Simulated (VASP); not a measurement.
# Bi (R-3m) in VASP: further runs

Bi is run at these levels: PBEsol; tasks: single point.

Program: VASP 6.6.1. These are calculated values, not measurements. Logs are shortened: lines on timing, memory, paths and dates and some standing lists are left out, and cuts for length are marked.

## 1. The cell of the first run

Symmetry: R-3m, No. 166, trigonal system. The conventional cell has a = 4.546 Å, b = 4.546 Å, c = 12.040 Å, α = 90.00°, β = 90.00°, γ = 120.00°. Within 4.1 Å of Bi (site symmetry 3m) lie 6 Bi at 3.08 to 3.55 Å.

## 2. Single point, PBEsol (strain +0.000 along x and y, +0.015 along z)

INCAR

```
SYSTEM = Bi
PREC     = Accurate       ! precision mode
ENCUT    = 520            ! plane-wave cutoff, eV
EDIFF    = 1E-6           ! SCF threshold, eV
ISMEAR   = 0              ! smearing method
SIGMA    = 0.15           ! smearing width, eV
LREAL    = .False.        ! projectors in reciprocal space
LASPH    = .True.         ! aspherical terms in the spheres
NELM     = 60             ! most SCF steps
ALGO     = Fast           ! electronic algorithm
ISIF     = 2              ! what is computed and relaxed
LWAVE    = .False.        ! write WAVECAR
LCHARG   = .False.        ! write CHGCAR
GGA      = PS             ! functional
NBANDS   = 22             ! bands
```

KPOINTS

```
regular mesh
0
Gamma
  12 12 12
  0 0 0
```

POSCAR

```
Bi
1.0
    2.2729996784      1.3123169762      4.0133100000
   -2.2729996784      1.3123169762      4.0133100000
    0.0000000000     -2.6246339523      4.0133100000
Bi
2
Direct
    0.2338900000      0.2338900000      0.2338900000
    0.7661100000      0.7661100000      0.7661100000
```

Potentials or basis: VASP PAW PBE potentials, release 64 (Bi_d).

On the command line:

```
$ cat potpaw_PBE.64/Bi_d/POTCAR > POTCAR
$ mpirun -np 1 vasp_std > vasp.out
```

OUTCAR:

```text
SYSTEM = Bi
   PREC = Accurate
   ENCUT = 520
   EDIFF = 1E-6
   ISMEAR = 0
   LREAL = .False.
   LASPH = .True.
   NELM = 60
   ISIF = 2
   GGA = PS

 ion  position               nearest neighbor table
   1  0.234  0.234  0.234-   2 3.08   2 3.08   2 3.08   2 3.55   2 3.55   2 3.55
   2  0.766  0.766  0.766-   1 3.08   1 3.08   1 3.08   1 3.55   1 3.55   1 3.55

  LATTYP: Found a trigonal (rhomboedric) cell.
 ALAT       =     4.7953478018
 COS(alpha) =     0.5506460941

  Lattice vectors:

 A1 = (   2.2729996784,   1.3123169762,   4.0133100000)
 A2 = (  -2.2729996784,   1.3123169762,   4.0133100000)
 A3 = (   0.0000000000,  -2.6246339523,   4.0133100000)

Analysis of symmetry for initial positions (statically):
=====================================================================
 Subroutine PRICEL returns:
 Original cell was already a primitive cell.

 Routine SETGRP: Setting up the symmetry group for a
 trigonal (rhombohedral) supercell.

 Subroutine GETGRP returns: Found 12 space group operations
 (whereof 12 operations were pure point group operations)
 out of a pool of 12 trial point group operations.

The static configuration has the point symmetry D_3d.

Analysis of symmetry for dynamics (positions and initial velocities):
=====================================================================
 Subroutine PRICEL returns:
 Original cell was already a primitive cell.

 Routine SETGRP: Setting up the symmetry group for a
 trigonal (rhombohedral) supercell.

 Subroutine GETGRP returns: Found 12 space group operations
 (whereof 12 operations were pure point group operations)
 out of a pool of 12 trial point group operations.

The dynamic configuration has the point symmetry D_3d.

 Subroutine INISYM returns: Found 12 space group operations
 (whereof 12 operations are pure point group operations),
 and found     1 'primitive' translations

----------------------------------------------------------------------------------------

                                     Primitive cell

  volume of cell :      71.8277

  direct lattice vectors                    reciprocal lattice vectors
     2.272999678  1.312316976  4.013310000     0.219973634  0.127001837  0.083056961
    -2.272999678  1.312316976  4.013310000    -0.219973634  0.127001837  0.083056961
     0.000000000 -2.624633952  4.013310000     0.000000000 -0.254003674  0.083056961

  length of vectors
[... 80 lines left out ...]
   ENCUT  =  520.0 eV  38.22 Ry    6.18 a.u.   8.92  8.92  8.92*2*pi/ulx,y,z
   NELM   =     60;   NELMIN=  2; NELMDL= -5     # of ELM steps
   EDIFF  = 0.1E-05   stopping-criterion for ELM
   LREAL  =      F    real-space projection
   EDIFFG = 0.1E-04   stopping-criterion for IOM
   NSW    =      0    number of steps for IOM
   IBRION =     -1    ionic relax: 0-MD 1-quasi-New 2-CG
   NFREE  =      0    steps in history (QN), initial steepest desc. (CG)
   ISIF   =      2    stress and relaxation
   ISYM   =      2    0-nonsym 1-usesym 2-fastsym
   POTIM  = 0.5000    time-step for ionic-motion
   TEBEG  =    0.0;   TEEND  =   0.0 temperature during run
   PSTRESS=    0.0 pullay stress
   NELECT =      30.0000    total number of electrons
   NUPDOWN=      -1.0000    fix difference up-down
   EMIN   =  10.00;   EMAX   =-10.00  energy-range for DOS
   EFERMI =   0.00;   METHOD = LEGACY
   ISMEAR =     0;   SIGMA  =   0.15  broadening in eV -4-tet -1-fermi 0-gaus
   EFERMI_NEDOS =   21; number of points for ismear=-14 and -15
   IALGO  =     68    algorithm
   IMIX   =      4    mixing-type and parameters
     AMIX     =   0.40;   BMIX     =  1.00
     AMIX_MAG =   1.60;   BMIX_MAG =  1.00
  volume/ion in A,a.u.               =      35.91       242.36
  Fermi-wavevector in a.u.,A,eV,Ry     =   1.223727  2.312509 20.374831  1.497508
  Thomas-Fermi vector in A             =   2.358827
   LORBIT       =      0    0 simple, 1 ext, 2 COOP (PROOUT), +10 PAW based schemes
   GGA     = PS    functional components
   LHFCALC =     F    Hartree Fock is set to
   AEXX    =    0.0000 exact exchange contribution
   IVDW    =     0    specifies the selected vdW correction
   LEPSILON=     F    determine dielectric tensor
   LRPA    =     F    only Hartree local field effects (RPA)
 non-spin polarized calculation
 RMM-DIIS sequential band-by-band and
 Gauss-broadening in eV      SIGMA  =   0.15
  energy-cutoff  :      520.00
  volume of cell :       71.83
 maximum number of plane-waves:      1976
   NGX = 17   NGY = 17   NGZ = 17

 number of electron      30.0000000 magnetization

 Free energy of the ion-electron system (eV)
  ---------------------------------------------------
  ext. energy  EPLUGINS =         0.00000000
  ---------------------------------------------------
  free energy    TOTEN  =        -8.59272118 eV

  energy without entropy =       -8.59023690  energy(sigma->0) =       -8.59147904

 E-fermi :   5.9499     XC(G=0):  -9.6034

 val. band max:        5.9326023522   @ k =  -0.4167   0.5000   0.4167
 cond. band min:       5.9618270888   @ k =   0.4167  -0.0000   0.0000
 fundamental gap:      0.0292247366
 Fermi energy:         5.9499153043

 k-point     1 :       0.0000    0.0000    0.0000
  band No.  band energies     occupation
      1     -16.8838      2.00000
      2     -16.8838      2.00000
      3     -16.7387      2.00000
      4     -16.7387      2.00000
      5     -16.7254      2.00000
      6     -16.5636      2.00000
[... 589 lines left out ...]
     21      13.9229      0.00000
     22      15.7414      0.00000

 [... further k-points ...]

------------------------ aborting loop because EDIFF is reached ----------------------------------------

  FORCE on cell =-STRESS in cart. coord.  units (eV):
  Direction    XX          YY          ZZ          XY          YZ          ZX
  --------------------------------------------------------------------------------------
  -------------------------------------------------------------------------------------
  Total       -0.5497467     -0.5497467     -0.6129369      0.0000000     -0.0000000      0.0000000
  in kB      -12.2625604    -12.2625604    -13.6720691      0.0000000     -0.0000000      0.0000000
  external PRESSURE =     -12.7323966 kB  Pullay stress =       0.0000000 kB

 VOLUME and BASIS-vectors are now :
 -----------------------------------------------------------------------------
  energy-cutoff  :      520.00
  volume of cell :       71.83
      direct lattice vectors                 reciprocal lattice vectors
     2.272999678  1.312316976  4.013310000     0.219973634  0.127001837  0.083056961
    -2.272999678  1.312316976  4.013310000    -0.219973634  0.127001837  0.083056961
     0.000000000 -2.624633952  4.013310000     0.000000000 -0.254003674  0.083056961

 POSITION                                       TOTAL-FORCE (eV/Angst)
 -----------------------------------------------------------------------------------
      0.00000      0.00000      2.81602         0.000000      0.000000      0.036394
      0.00000      0.00000      9.22391         0.000000     -0.000000     -0.036394
 -----------------------------------------------------------------------------------
    total drift:                                0.000000     -0.000000      0.000000

  FREE ENERGIE OF THE ION-ELECTRON SYSTEM (eV)
  ---------------------------------------------------
  free  energy   TOTEN  =        -8.5927211780 eV

  energy  without entropy=       -8.5902368985  energy(sigma->0) =       -8.59147904
```

Run time: 2.4 min. Hardware: 1 thread of Intel Xeon 6975P-C (Granite Rapids), shared host; peak memory 0.37 GiB.

Results:

```yaml
Free_energy: -8.5927 eV
Pressure: -1.3 GPa
Largest_force: 0.036 eV/Å
Band_gap_on_the_k_mesh: zero (bands 15 and 16 overlap by 0.24 eV)
```

Forces on the atoms (eV/Å):
```
Bi   0.000  0.000  0.036
Bi   0.000  0.000 -0.036
```

Levels at points of the mesh, in eV from the Fermi level:
| k point | band 13 | band 14 | band 15 | band 16 | band 17 | band 18 |
| --- | --- | --- | --- | --- | --- | --- |
| (0.00, 0.00, 0.00) | -1.54 | -1.14 | -1.14 | 2.44 | 2.90 | 2.90 |
| (0.50, 0.00, 0.00) | -1.41 | -1.17 | -0.31 | -0.26 | 0.47 | 1.04 |
| (0.50, 0.50, 0.00) | -4.60 | -3.00 | -2.80 | 2.34 | 4.80 | 5.34 |
| (0.50, 0.50, 0.50) | -0.92 | -0.55 | -0.55 | 0.75 | 0.75 | 0.75 |

Caveat: the cell differs from its parent crystal (strain +0.000 along x and y, +0.015 along z); the PAW data sets were made with another functional, which shifts forces and pressure a little; spin-orbit coupling is left out, which moves the levels of the heavy elements.

## 3. Single point, PBEsol (strain +0.015 along x and y, -0.015 along z)

INCAR

```
SYSTEM = Bi
ALGO     = Fast           ! electronic algorithm
EDIFF    = 1E-7           ! SCF threshold, eV
ENCUT    = 520            ! plane-wave cutoff, eV
GGA      = PS             ! functional
ISIF     = 2              ! what is computed and relaxed
ISMEAR   = 0              ! smearing method
LASPH    = .True.         ! aspherical terms in the spheres
LCHARG   = .False.        ! write CHGCAR
LREAL    = .False.        ! projectors in reciprocal space
LWAVE    = .False.        ! write WAVECAR
NBANDS   = 22             ! bands
NELM     = 80             ! most SCF steps
PREC     = Accurate       ! precision mode
SIGMA    = 0.15           ! smearing width, eV
```

KPOINTS

```
k-points
0
Gamma
  12 12 12
  0 0 0
```

POSCAR

```
Bi
1.0
    2.3070946736      1.3320017308      3.8946900000
   -2.3070946736      1.3320017308      3.8946900000
    0.0000000000     -2.6640034616      3.8946900000
Bi
2
Direct
    0.2338900000      0.2338900000      0.2338900000
    0.7661100000      0.7661100000      0.7661100000
```

Potentials or basis: VASP PAW PBE potentials, release 64 (Bi_d).

On the command line:

```
$ cat potpaw_PBE.64/Bi_d/POTCAR > POTCAR
$ mpirun -np 1 vasp_std > vasp.out
```

Run time: 2.4 min. Hardware: 1 thread of Intel Xeon 6975P-C (Granite Rapids), shared host; peak memory 0.37 GiB.

The run converged. Its results:

```yaml
Free_energy: -8.5865 eV
Pressure: -1.5 GPa
Largest_force: 0.109 eV/Å
Band_gap_on_the_k_mesh: zero (bands 15 and 16 overlap by 0.15 eV)
```

Forces on the atoms (eV/Å):
```
Bi   0.000  0.000  0.109
Bi   0.000  0.000 -0.109
```

Stress tensor (GPa, compression positive):
```
-1.86  0.00  0.00
 0.00 -1.86  0.00
 0.00  0.00 -0.77
```

Levels at points of the mesh, in eV from the Fermi level:
| k point | band 12 | band 13 | band 14 | band 15 | band 16 | band 17 | band 18 | band 19 |
| --- | --- | --- | --- | --- | --- | --- | --- | --- |
| (0.00, 0.00, 0.00) | -7.51 | -1.25 | -1.25 | -1.21 | 2.49 | 2.97 | 2.97 | 5.67 |
| (0.50, 0.00, 0.00) | -10.47 | -1.13 | -1.12 | -0.29 | -0.23 | 0.68 | 1.02 | 7.64 |
| (0.50, 0.50, 0.00) | -9.43 | -4.56 | -2.90 | -2.83 | 2.36 | 4.93 | 5.35 | 6.68 |
| (0.50, 0.50, 0.50) | -9.82 | -1.08 | -0.66 | -0.66 | 0.60 | 0.60 | 0.63 | 7.05 |

Caveat: the cell differs from its parent crystal (strain +0.015 along x and y, -0.015 along z); the PAW data sets were made with another functional, which shifts forces and pressure a little; spin-orbit coupling is left out, which moves the levels of the heavy elements.

## 4. Single point, PBEsol (strain +0.000 along x and y, +0.030 along z)

INCAR

```
SYSTEM = Bi
PREC = Accurate
ENCUT = 520
EDIFF = 1E-7
ISMEAR = 0
SIGMA = 0.15
LREAL = .False.
LASPH = .True.
NELM = 80
ALGO = Fast
ISIF = 2
LWAVE = .False.
LCHARG = .False.
GGA = PS
NBANDS = 22
```

KPOINTS

```
regular mesh
0
Gamma
  12 12 12
  0 0 0
```

POSCAR

```
Bi
1.0
    2.2729996784      1.3123169762      4.0726200000
   -2.2729996784      1.3123169762      4.0726200000
    0.0000000000     -2.6246339523      4.0726200000
Bi
2
Direct
    0.2338900000      0.2338900000      0.2338900000
    0.7661100000      0.7661100000      0.7661100000
```

On the command line:

```
$ cat potpaw_PBE.64/Bi_d/POTCAR > POTCAR
$ mpirun -np 1 vasp_std > vasp.out
```

Wall time 2.5 min (1 thread of Intel Xeon 6975P-C (Granite Rapids), shared host); peak memory 0.36 GiB.

The run converged. Its results:

* Free energy: -8.5817 eV
* Pressure: -1.8 GPa
* Largest force: 0.057 eV/Å
* Band gap on the k mesh: zero (bands 15 and 16 overlap by 0.25 eV)

Forces on the atoms (eV/Å):
```
Bi   0.000  0.000 -0.057
Bi   0.000  0.000  0.057
```

Stress tensor (GPa, compression positive):
```
-1.67  0.00  0.00
 0.00 -1.67  0.00
 0.00  0.00 -2.10
```

Levels at points of the mesh, in eV from the Fermi level:
```tsv
k point	band 12	band 13	band 14	band 15	band 16	band 17	band 18	band 19
(0.00, 0.00, 0.00)	-7.65	-1.61	-1.08	-1.08	2.42	2.85	2.85	5.53
(0.50, 0.00, 0.00)	-10.43	-1.48	-1.15	-0.35	-0.24	0.43	1.06	7.15
(0.50, 0.50, 0.00)	-9.49	-4.53	-2.99	-2.71	2.36	4.68	5.26	6.36
(0.50, 0.50, 0.50)	-9.88	-0.86	-0.50	-0.50	0.77	0.80	0.80	6.73
```

Caveat: the cell differs from its parent crystal (strain +0.000 along x and y, +0.030 along z); the PAW data sets were made with another functional, which shifts forces and pressure a little; spin-orbit coupling is left out, which moves the levels of the heavy elements.

## 5. Single point, PBEsol (strain +0.030 along x and y, -0.030 along z)

INCAR: that of step 4 with these lines changed.

```diff
@@ -3,3 +3,3 @@
 ENCUT = 520
-EDIFF = 1E-7
+EDIFF = 1E-6
 ISMEAR = 0
@@ -8,3 +8,3 @@
 LASPH = .True.
-NELM = 80
+NELM = 60
 ALGO = Fast
```

KPOINTS is that of step 4.

POSCAR

```
Bi
1.0
    2.3411896687      1.3516864855      3.8353800000
   -2.3411896687      1.3516864855      3.8353800000
    0.0000000000     -2.7033729709      3.8353800000
Bi
2
Direct
    0.2338900000      0.2338900000      0.2338900000
    0.7661100000      0.7661100000      0.7661100000
```

On the command line:

```
$ cat potpaw_PBE.64/Bi_d/POTCAR > POTCAR
$ mpirun -np 1 vasp_std > vasp.out
```

Run time: 1.8 min. Hardware: 1 thread of Intel Xeon 6975P-C (Granite Rapids), shared host; peak memory 0.37 GiB.

The run converged. Its results:

```yaml
Free_energy: -8.5613 eV
Pressure: -2.2 GPa
Largest_force: 0.094 eV/Å
Band_gap_on_the_k_mesh: zero (bands 15 and 16 overlap by 0.15 eV)
```

Forces on the atoms (eV/Å):
```
Bi   0.000  0.000  0.094
Bi   0.000  0.000 -0.094
```

Stress tensor (GPa, compression positive):
```
-2.87  0.00  0.00
 0.00 -2.87  0.00
 0.00  0.00 -0.91
```

Levels at points of the mesh, in eV from the Fermi level:
```tsv
k point	band 12	band 13	band 14	band 15	band 16	band 17	band 18	band 19
(0.00, 0.00, 0.00)	-7.54	-1.29	-1.29	-0.97	2.50	3.01	3.01	5.58
(0.50, 0.00, 0.00)	-10.42	-1.07	-0.91	-0.29	-0.19	0.82	1.02	7.72
(0.50, 0.50, 0.00)	-9.40	-4.45	-2.91	-2.66	2.41	4.92	5.27	6.58
(0.50, 0.50, 0.50)	-9.75	-1.18	-0.70	-0.70	0.52	0.52	0.53	7.18
```

Caveat: the cell differs from its parent crystal (strain +0.030 along x and y, -0.030 along z); the PAW data sets were made with another functional, which shifts forces and pressure a little; spin-orbit coupling is left out, which moves the levels of the heavy elements.

## 6. Summary

```tsv
cell	further INCAR settings	gap on the mesh (eV)	pressure (GPa)	largest force (eV/Å)
a = 4.795 Å, angles 56.6°, 2 atoms	ALGO = Fast; EDIFF = 1e-06; NBANDS = 22	none	-1.3	0.04
a = 4.719 Å, angles 58.5°, 2 atoms	ALGO = Fast; EDIFF = 1e-07; NBANDS = 22	none	-1.5	0.11
a = 4.845 Å, angles 56.0°, 2 atoms	ALGO = Fast; EDIFF = 1e-07; NBANDS = 22	none	-1.8	0.06
a = 4.692 Å, angles 59.9°, 2 atoms	ALGO = Fast; EDIFF = 1e-06; NBANDS = 22	none	-2.2	0.09
```

Alike in all rows: task single point; level PBEsol; potentials or basis VASP PAW PBE potentials, release 64 (Bi_d); no spin polarisation; k mesh 12 × 12 × 12; cutoff (eV) 520; smearing gaussian 0.15 eV.

Caveats: the PAW data sets were made with another functional, which shifts forces and pressure a little; spin-orbit coupling is left out, which moves the levels of the heavy elements.

Total energies depend on the potentials used, so only differences within one code and one set of settings carry meaning.

The gap in the log of VASP goes by the Fermi energy; the results here count the filled bands.